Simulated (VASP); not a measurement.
# C in VASP: a series of runs, part 2 of 2

VASP 6.6.1.

### 3 Single point, PBE

This run uses another cell than the first one.

INCAR reads:

```
ALGO     = Normal         # electronic algorithm
DIPOL    = 0.5 0.5 0.500
EDIFF    = 1E-6           # SCF threshold, eV
ENCUT    = 520            # plane-wave cutoff, eV
GGA      = PE             # functional
GGA_COMPAT= False        
IDIPOL   = 3            
ISIF     = 2              # what is computed and relaxed
ISMEAR   = 0              # smearing method
LASPH    = True           # aspherical terms in the spheres
LCHARG   = False          # write CHGCAR
LDIPOL   = True         
LREAL    = False          # projectors in reciprocal space
LWAVE    = False          # write WAVECAR
NBANDS   = 11             # bands
NELM     = 120            # most SCF steps
NELMDL   = -8           
PREC     = Accurate       # precision mode
SIGMA    = 0.1            # smearing width, eV
```

KPOINTS reads:

```
k-points
0
Gamma
  21 21 1
```

POSCAR reads:

```
C
1.0
    2.6640000000      0.0000000000      0.0000000000
   -1.3320000000      2.3070916757      0.0000000000
    0.0000000000      0.0000000000     28.0000000000
C
2
Direct
    0.3333333333      0.6666666667      0.5153035714
    0.6666666667      0.3333333333      0.4846964286
```

Potentials or basis: VASP PAW PBE potentials, release 64 (C).

The run is started by

```sh
> cat potpaw_PBE.64/C/POTCAR > POTCAR
> mpirun -np 1 vasp_std > vasp.out
```

OUTCAR:

```text
EDIFF = 1E-6
   ENCUT = 520
   GGA = PE
   ISIF = 2
   ISMEAR = 0
   LASPH = True
   LREAL = False
   NELM = 120
   NELMDL = -8
   PREC = Accurate

 ion  position               nearest neighbor table
   1  0.333  0.667  0.515-   2 1.76   2 1.76   2 1.76
   2  0.667  0.333  0.485-   1 1.76   1 1.76   1 1.76

  LATTYP: Found a hexagonal cell.
 ALAT       =     2.6640000000
 C/A-ratio  =    10.5105105105

  Lattice vectors:

 A1 = (   2.6640000000,   0.0000000000,   0.0000000000)
 A2 = (  -1.3320000000,   2.3070916757,   0.0000000000)
 A3 = (   0.0000000000,   0.0000000000,  28.0000000000)

Analysis of symmetry for initial positions (statically):
=====================================================================
 Subroutine PRICEL returns:
 Original cell was already a primitive cell.

 Routine SETGRP: Setting up the symmetry group for a
 hexagonal supercell.

 Subroutine GETGRP returns: Found 12 space group operations
 (whereof 12 operations were pure point group operations)
 out of a pool of 24 trial point group operations.

The static configuration has the point symmetry D_3d.

Analysis of symmetry for dynamics (positions and initial velocities):
=====================================================================
 Subroutine PRICEL returns:
 Original cell was already a primitive cell.

 Routine SETGRP: Setting up the symmetry group for a
 hexagonal supercell.

 Subroutine GETGRP returns: Found 12 space group operations
 (whereof 12 operations were pure point group operations)
 out of a pool of 24 trial point group operations.

The dynamic configuration has the point symmetry D_3d.

 Subroutine INISYM returns: Found 12 space group operations
 (whereof 12 operations are pure point group operations),
 and found     1 'primitive' translations

----------------------------------------------------------------------------------------

                                     Primitive cell

  volume of cell :     172.0906

  direct lattice vectors                    reciprocal lattice vectors
     2.664000000  0.000000000  0.000000000     0.375375375  0.216723074  0.000000000
    -1.332000000  2.307091676  0.000000000     0.000000000  0.433446148  0.000000000
     0.000000000  0.000000000 28.000000000     0.000000000  0.000000000  0.035714286

  length of vectors
     2.664000000  2.664000000 28.000000000     0.433446148  0.433446148  0.035714286

  position of ions in fractional coordinates (direct lattice)
     0.333333333  0.666666667  0.515303571
     0.666666667  0.333333333  0.484696429

  ion indices of the primitive-cell ions
   primitive index   ion index
                 1           1
                 2           2

----------------------------------------------------------------------------------------

 KPOINTS: k-points

Automatic generation of k-mesh.
 Grid dimensions read from file:
 generate k-points for:   21   21    1

 Generating k-lattice:

[... 43 lines left out ...]
   k-points           NKPTS =     48   k-points in BZ     NKDIM =     48   number of bands    NBANDS=     11
   number of dos      NEDOS =    301   number of ions     NIONS =      2
   total plane-waves  NPLWV =  84000
   dimension x,y,z NGX =    20 NGY =   20 NGZ =  210
   dimension x,y,z NGXF=    40 NGYF=   40 NGZF=  420
   ions per type =               2
   NGX,Y,Z   is equivalent  to a cutoff of  12.48, 12.48, 12.47 a.u.
   NGXF,Y,Z  is equivalent  to a cutoff of  24.96, 24.96, 24.94 a.u.
 SYSTEM =  unknown system
   PREC   = accura    normal or accurate (medium, high low for compatibility)
   ISTART =      0    job   : 0-new  1-cont  2-samecut
   ICHARG =      2    charge: 1-file 2-atom 10-const
   ISPIN  =      1    spin polarized calculation?
   LNONCOLLINEAR =      F non collinear calculations
   LSORBIT =      F    spin-orbit coupling
   LASPH  =      T    aspherical Exc in radial PAW
   ENCUT  =  520.0 eV  38.22 Ry    6.18 a.u.   4.95  4.95 52.06*2*pi/ulx,y,z
   NELM   =    120;   NELMIN=  2; NELMDL= -8     # of ELM steps
   EDIFF  = 0.1E-05   stopping-criterion for ELM
   LREAL  =      F    real-space projection
   EDIFFG = 0.1E-04   stopping-criterion for IOM
   NSW    =      0    number of steps for IOM
   IBRION =     -1    ionic relax: 0-MD 1-quasi-New 2-CG
   NFREE  =      0    steps in history (QN), initial steepest desc. (CG)
   ISIF   =      2    stress and relaxation
   ISYM   =      2    0-nonsym 1-usesym 2-fastsym
   POTIM  = 0.5000    time-step for ionic-motion
   TEBEG  =    0.0;   TEEND  =   0.0 temperature during run
   PSTRESS=    0.0 pullay stress
   NELECT =       8.0000    total number of electrons
   NUPDOWN=      -1.0000    fix difference up-down
   EMIN   =  10.00;   EMAX   =-10.00  energy-range for DOS
   EFERMI =   0.00;   METHOD = LEGACY
   ISMEAR =     0;   SIGMA  =   0.10  broadening in eV -4-tet -1-fermi 0-gaus
   EFERMI_NEDOS =   21; number of points for ismear=-14 and -15
   IALGO  =     38    algorithm
   IMIX   =      4    mixing-type and parameters
     AMIX     =   0.40;   BMIX     =  1.00
     AMIX_MAG =   1.60;   BMIX_MAG =  1.00
  volume/ion in A,a.u.               =      86.05       580.66
  Fermi-wavevector in a.u.,A,eV,Ry     =   0.588644  1.112375  4.714437  0.346501
  Thomas-Fermi vector in A             =   1.635988
   LORBIT       =      0    0 simple, 1 ext, 2 COOP (PROOUT), +10 PAW based schemes
   GGA     = PE    functional components
   LHFCALC =     F    Hartree Fock is set to
   AEXX    =    0.0000 exact exchange contribution
   IVDW    =     0    specifies the selected vdW correction
   LEPSILON=     F    determine dielectric tensor
   LRPA    =     F    only Hartree local field effects (RPA)
 non-spin polarized calculation
 Gauss-broadening in eV      SIGMA  =   0.10
  energy-cutoff  :      520.00
  volume of cell :      172.09
 maximum number of plane-waves:      4707
 NGX is ok and might be reduce to    20

 dipolmoment           0.000000      0.000000      0.000000 electrons x Angstroem

 number of electron       8.0000000 magnetization

 dipolmoment           0.000000      0.000000     -0.000000 electrons x Angstroem

 Free energy of the ion-electron system (eV)
  ---------------------------------------------------
  ext. energy  EPLUGINS =         0.00000000
  ---------------------------------------------------
  free energy    TOTEN  =       -12.49864848 eV

  energy without entropy =      -12.49081638  energy(sigma->0) =      -12.49473243

 E-fermi :  -4.5050     XC(G=0):  -1.6558

 val. band max:       -4.5211243132   @ k =   0.3810   0.1905   0.0000
 cond. band min:      -4.4359896873   @ k =   0.3333   0.2381   0.0000
 fundamental gap:      0.0851346259
 Fermi energy:        -4.5049649860

 k-point     1 :       0.0000    0.0000    0.0000
  band No.  band energies     occupation
      1     -19.9169      2.00000
      2     -10.3711      2.00000
      3      -3.9167      0.00000
      4      -3.5825      0.00000
      5      -3.5825      0.00000
      6       0.7670      0.00000
      7       0.9048      0.00000
      8       1.2034      0.00000
      9       1.3765      0.00000
     10       2.1570      0.00000
     11       2.1570      0.00000
[... 309 lines left out ...]
 k-point    24 :       0.1905    0.0952    0.0000
  band No.  band energies     occupation
      1     -18.5472      2.00000
      2      -9.2704      2.00000
      3      -7.8348      2.00000
      4      -5.6411      2.00000
      5      -3.3701      0.00000
      6       1.5234      0.00000
      7       2.5104      0.00000
      8       2.7093      0.00000
      9       2.9444      0.00000
     10       3.1323      0.00000
     11       3.2186      0.00000

 [... further k-points ...]

------------------------ aborting loop because EDIFF is reached ----------------------------------------

 vacuum level on the upper side and lower side of the slab       (xc-potential included)        -0.009        -0.009

  FORCE on cell =-STRESS in cart. coord.  units (eV):
  Direction    XX          YY          ZZ          XY          YZ          ZX
  --------------------------------------------------------------------------------------
  -------------------------------------------------------------------------------------
  Total       -3.5018612     -3.5018612     -8.2798824      0.0000000      0.0000000      0.0000000
  in kB      -32.6026130    -32.6026130    -77.0863794      0.0000000      0.0000000      0.0000000
  external PRESSURE =     -47.4305351 kB  Pullay stress =       0.0000000 kB

 VOLUME and BASIS-vectors are now :
 -----------------------------------------------------------------------------
  energy-cutoff  :      520.00
  volume of cell :      172.09
      direct lattice vectors                 reciprocal lattice vectors
     2.664000000  0.000000000  0.000000000     0.375375375  0.216723074  0.000000000
    -1.332000000  2.307091676  0.000000000     0.000000000  0.433446148  0.000000000
     0.000000000  0.000000000 28.000000000     0.000000000  0.000000000  0.035714286

 POSITION                                       TOTAL-FORCE (eV/Angst)
 -----------------------------------------------------------------------------------
     -0.00000      1.53806     14.42850         0.000000      0.000000     -9.651468
      1.33200      0.76903     13.57150        -0.000000      0.000000      9.651468
 -----------------------------------------------------------------------------------
    total drift:                               -0.000000      0.000000     -0.000000

  FREE ENERGIE OF THE ION-ELECTRON SYSTEM (eV)
  ---------------------------------------------------
  free  energy   TOTEN  =       -12.4986484794 eV

  energy  without entropy=      -12.4908163766  energy(sigma->0) =      -12.49473243

 vacuum level on the upper side and lower side of the slab         0.977         0.977
```

Run time: 1.9 min. Hardware: 1 thread of Intel Xeon (Emerald Rapids), shared host; peak memory 0.3 GiB.

What came out:

| Property | Result |
| --- | --- |
| Free energy | -12.4986 eV |
| Largest force | 9.651 eV/Å |
| Band gap on the k mesh | zero (bands 4 and 5 overlap by 1.51 eV) |

Forces on the atoms (eV/Å):
```
C    0.000  0.000 -9.651
C    0.000  0.000  9.651
```

The gap in the log of VASP goes by the Fermi energy; the results here count the filled bands.